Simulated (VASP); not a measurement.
Here is a VASP 6.6.1 calculation.

The input INCAR:

```
PREC = Accurate ; ENCUT = 600
EDIFF = 1E-6 ; ISMEAR = 0
SIGMA = 0.1 ; LREAL = False
LASPH = True ; NELM = 60
ALGO = Fast ; ISIF = 3
LWAVE = False ; LCHARG = False
GGA = PE ; IBRION = 2
NSW = 90 ; EDIFFG = -0.04
```

File KPOINTS:

```
Automatic mesh
0
Gamma
  6 6 4
```

File POSCAR:

```
Mo3As
1.0
    5.4642637201      0.0000000000      0.0000000000
   -2.7321318601      4.7321911946      0.0000000000
    0.0000000000      0.0000000000      4.7524007674
Mo As
6 2
Direct
    0.8335846676      0.6671693351      0.2500000000
    0.1664153324      0.8335846676      0.7500000000
    0.6671693351      0.8335846676      0.7500000000
    0.3328306649      0.1664153324      0.2500000000
    0.8335846676      0.1664153324      0.2500000000
    0.1664153324      0.3328306649      0.7500000000
    0.3333333333      0.6666666667      0.2500000000
    0.6666666667      0.3333333333      0.7500000000
```

Potentials or basis: VASP PAW PBE potentials, release 64 (Mo_sv, As).

The run is started by

```console
$ cat potpaw_PBE.64/Mo_sv/POTCAR potpaw_PBE.64/As/POTCAR > POTCAR
$ mpirun -np 1 vasp_std > vasp.out
```

Problem. Estimate the space group after relaxing (to 0.1 Å).

Solution. P6_3/mmc (No. 194).

Problem. Predict the relaxed cell.

Solution. a = 5.455 Å, b = 5.455 Å, c = 4.781 Å, α = 90.00°, β = 90.00°, γ = 120.00°.

Step by step:
| step | energy change (eV) | largest force (eV/Å) | pressure (GPa) | volume (Å³) |
| --- | --- | --- | --- | --- |
| 1 | 0.0000 | 0.1011 | 0.68 | 122.89 |
| 2 | -0.0006 | 0.0036 | -1.42 | 124.06 |
| 3 | -0.0028 | 0.0459 | -0.45 | 123.50 |
| 4 | -0.0042 | 0.0151 | 0.16 | 123.20 |

Cost: the PBE cell relaxation behind this (8 atoms in its input) needed 7.3 min on one MPI rank of Intel Xeon Platinum 8488C (Sapphire Rapids). The host was shared, so the time is rough.
